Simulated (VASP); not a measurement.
# Si11N16 (a cell with a defect) in VASP: further runs, part 2 of 2

VASP 6.6.1. The steps go on from the part before.

## 4. Single point, PBEsol, collinear spin

Input file INCAR:

```
ALGO = Normal ; EDIFF = 1E-6
ENCUT = 520 ; GGA = PS
GGA_COMPAT = F ; ISIF = 2
ISMEAR = -1 ; ISPIN = 2
LASPH = T ; LCHARG = F
LORBIT = 11 ; LREAL = F
LWAVE = F ; MAGMOM = 0 0 0 0 0 0 0 0 0 0 0 0.04 0 0 0 0.01 0.44 0 0 0.01 0.02 0 0.02 0.01 0.15 0.02 0
NBANDS = 85 ; NELECT = 127.0
NELM = 200 ; NUPDOWN = 1.0
PREC = Accurate ; SIGMA = 0.01
```

Input file KPOINTS:

```
Automatic mesh
0
Gamma
  1 1 1
  0.25 0.25 0.25
```

Input file POSCAR:

```
Si11N16
1.0
    7.6633883300      0.0000000000      0.0000000000
   -3.8316941700      6.6366889800      0.0000000000
    0.0000000000      0.0000000000      5.8522780000
Si N
11 16
Direct
    0.2286066300      0.8487899700      0.3748189700
    0.4500308700      0.2191392800     -0.0092766200
    0.8209598700      0.5848977800      0.1276507100
    0.1750038400      0.4164101700      0.3719294700
    0.5472063300      0.6894192000      0.3735528800
    0.7680870600      0.1573806800      0.1392095500
    0.2206381700      0.8234890100      0.8569205600
    0.8115900500      0.5734323800      0.6324561700
    0.1752477300      0.4057724400      0.8738137800
    0.5873121400      0.7579688500      0.8740197000
    0.7596065200      0.1641306700      0.6263122200
    0.3155409100      0.6801059600      0.3610505600
    0.6737072800      0.3237692700      0.1345356900
    0.9600698100      0.6636165100      0.3763769100
    0.2943693700      0.9769118700      0.1030416900
    0.6781131400      0.7032499500      0.1189654700
    0.3923991100      0.4057024100      0.3604481800
    0.0269596500      0.3223334300      0.1250278000
    0.6946767500      0.0139730100      0.3819500200
    0.3280571600      0.6688272700      0.8681868700
    0.6698732900      0.3222737100      0.6692541000
    0.9631342700      0.6618816600      0.8805460200
    0.2767151500      0.9668774600      0.6252150400
    0.6736849100      0.6994602700      0.6302566600
    0.3500886800      0.3433425300      0.8902637500
    0.0307094500      0.3198867000      0.6214382500
    0.6991117200      0.0204187100      0.8816917900
```

Potentials or basis: VASP PAW PBE potentials, release 64 (Si, N).

Command:

```bash
$ cat potpaw_PBE.64/Si/POTCAR potpaw_PBE.64/N/POTCAR > POTCAR
$ mpirun -np 1 vasp_std > vasp.out
```

OUTCAR:

```text
EDIFF = 1E-6
   ENCUT = 520
   GGA = PS
   ISIF = 2
   ISMEAR = -1
   ISPIN = 2
   LASPH = T
   LORBIT = 11
   LREAL = F
   NELECT = 127.0
   NELM = 200
   NUPDOWN = 1.0
   PREC = Accurate

 ion  position               nearest neighbor table
   1  0.229  0.849  0.375-  23 1.66  12 1.73  15 1.80  14 1.82   7 2.83   7 3.04   3 3.10   4 3.13

   2  0.450  0.219  0.991-  25 1.60  13 1.71  15 1.76  21 2.38   7 2.75   6 2.84   3 2.93
   3  0.821  0.585  0.128-  14 1.73  22 1.73  16 1.74  13 1.74   8 2.90   2 2.93   8 2.96   5 2.97
                            10 3.09   6 3.09   1 3.10   7 3.10
   4  0.175  0.416  0.372-  17 1.71  12 1.75  18 1.75  26 1.76   5 2.56   9 2.92   9 2.94   6 3.05
                             1 3.13
   5  0.547  0.689  0.374-  12 1.74  24 1.77  16 1.77  17 1.89  19 2.16   4 2.56  10 2.96  10 2.96
                             3 2.97   8 3.00
   6  0.768  0.157  0.139-  19 1.71  18 1.74  13 1.75  27 1.76   2 2.84  11 2.85  11 3.00   4 3.05
                            10 3.08   3 3.09   9 3.14
   7  0.221  0.823  0.857-  23 1.66  22 1.73  20 1.75  15 1.76   2 2.75   1 2.83   1 3.04   8 3.04
                             9 3.04  10 3.09   3 3.10
[... 1215 lines left out ...]
  energy-cutoff  :      520.00
  volume of cell :      297.64
      direct lattice vectors                 reciprocal lattice vectors
     7.663388330  0.000000000  0.000000000     0.130490582  0.075338772  0.000000000
    -3.831694170  6.636688980  0.000000000     0.000000000  0.150677545  0.000000000
     0.000000000  0.000000000  5.852278000     0.000000000  0.000000000  0.170873632

 POSITION                                       TOTAL-FORCE (eV/Angst)
 -----------------------------------------------------------------------------------
     -1.50040      5.63316      2.19354        -0.046368     -0.130946     -0.009552
      2.60909      1.45436      5.79799         0.050572      0.015518     -0.058382
      4.05018      3.88178      0.74705        -0.023080     -0.051703      0.023531
     -0.25443      2.76358      2.17663        -0.106926      0.067936      0.010423
      1.55181      4.57546      2.18614         0.008689     -0.024374     -0.027839
      5.28311      1.04449      0.81469         0.044169      0.101556     -0.049865
[... 19 lines left out ...]
     -0.99037      2.12299      3.63683        -0.093839     -0.065413      0.089695
      5.27933      0.13551      5.15991        -0.062635      0.114134     -0.017744
 -----------------------------------------------------------------------------------
    total drift:                                0.000307     -0.000282      0.000100

  FREE ENERGIE OF THE ION-ELECTRON SYSTEM (eV)
  ---------------------------------------------------
  free  energy   TOTEN  =      -203.4508653943 eV

  energy  without entropy=     -203.4508653943  energy(sigma->0) =     -203.45086539

 total charge

# of ion       s       p       d       tot
------------------------------------------
    1        0.685   0.974   0.000   1.660
    2        0.696   0.952   0.000   1.648
    3        0.692   1.013   0.000   1.704
    4        0.700   1.012   0.000   1.712
    5        0.662   0.938   0.000   1.600
    6        0.690   1.001   0.000   1.690
[... 19 lines left out ...]
   26        1.220   2.679   0.000   3.899
   27        1.220   2.707   0.000   3.927
--------------------------------------------------
tot         27.261  53.685   0.000  80.946

 magnetization (x)

# of ion       s       p       d       tot
------------------------------------------
    1       -0.001  -0.001   0.000  -0.001
    2       -0.001  -0.001   0.000  -0.002
    3       -0.000   0.000   0.000   0.000
    4       -0.003  -0.002   0.000  -0.005
    5       -0.002  -0.005   0.000  -0.007
    6       -0.000  -0.000   0.000  -0.000
[... 19 lines left out ...]
   26        0.000   0.015   0.000   0.015
   27        0.000   0.001   0.000   0.001
--------------------------------------------------
tot          0.013   0.667   0.000   0.680
```

OSZICAR:

```text
N       E                     dE             d eps       ncg     rms          rms(c)
DAV:   1     0.627280747744E+03    0.62728E+03   -0.62542E+04  2048   0.138E+03
DAV:   2    -0.181797199724E+03   -0.80908E+03   -0.77618E+03  2593   0.295E+02
DAV:   3    -0.235602956454E+03   -0.53806E+02   -0.53336E+02  2464   0.796E+01
[... 11 lines left out ...]
DAV:  15    -0.203450834806E+03   -0.32012E-04   -0.40700E-05  2464   0.232E-02    0.146E-02
DAV:  16    -0.203450856762E+03   -0.21956E-04   -0.20660E-05  2368   0.153E-02    0.874E-03
DAV:  17    -0.203450863297E+03   -0.65349E-05   -0.70629E-06  2296   0.925E-03    0.430E-03
DAV:  18    -0.203450865008E+03   -0.17107E-05   -0.18948E-06  1792   0.481E-03    0.223E-03
DAV:  19    -0.203450865394E+03   -0.38631E-06   -0.53812E-07  1600   0.245E-03
   1 F= -.20345087E+03 E0= -.20345087E+03  d E =-.339849E-11  mag=     1.0000
```

Run time: 13 min. Hardware: 1 thread of Intel Xeon 8259CL, shared host; peak memory 0.65 GiB.

What came out:

| Property | Result |
| --- | --- |
| Free energy | -203.4509 eV |
| Largest force | 0.187 eV/Å |
| Net moment | 1.00 μB per cell |
| Site moments | Si -0.00, +0.00, -0.01 (each value once); N +0.04, +0.00, +0.01, +0.43, -0.00, +0.03, +0.14 (each value once) μB |
| Valence electrons inside the program's atomic spheres | Si 1.66, 1.65, 1.70, 1.71, 1.60, 1.69, 1.73, 1.67, 1.68 (each value once); N 3.95, 3.96, 3.90, 3.72, 3.93, 3.85, 3.94, 3.87 (each value once) |

Forces in eV/Å, atoms in the order of the input:
```
Si  -0.046 -0.131 -0.010
Si   0.051  0.016 -0.058
Si  -0.023 -0.052  0.024
Si  -0.107  0.068  0.010
Si   0.009 -0.024 -0.028
Si   0.044  0.102 -0.050
Si  -0.041 -0.097  0.040
Si   0.022  0.032 -0.064
Si  -0.035  0.096 -0.037
Si  -0.006 -0.139  0.044
Si   0.121  0.027 -0.021
N   -0.001 -0.045  0.092
N    0.068  0.058 -0.085
N    0.121  0.111  0.022
N    0.057 -0.081  0.005
N   -0.019 -0.003  0.016
N    0.140  0.073 -0.101
N   -0.102 -0.088  0.079
N   -0.067 -0.025  0.033
N   -0.045  0.003  0.075
N   -0.033 -0.013 -0.065
N    0.059  0.027 -0.105
N    0.082 -0.014  0.084
N   -0.025 -0.050  0.013
N   -0.068  0.102  0.014
N   -0.094 -0.065  0.090
N   -0.063  0.114 -0.018
```

Caveat: the k points lie up to 0.54 Å⁻¹ apart; the cell carries a net charge on a neutralising background, which shifts energy and pressure; the PAW data sets were made with another functional, which shifts forces and pressure a little; the total moment is fixed, so each spin has its own Fermi level and the state may be an excited one.
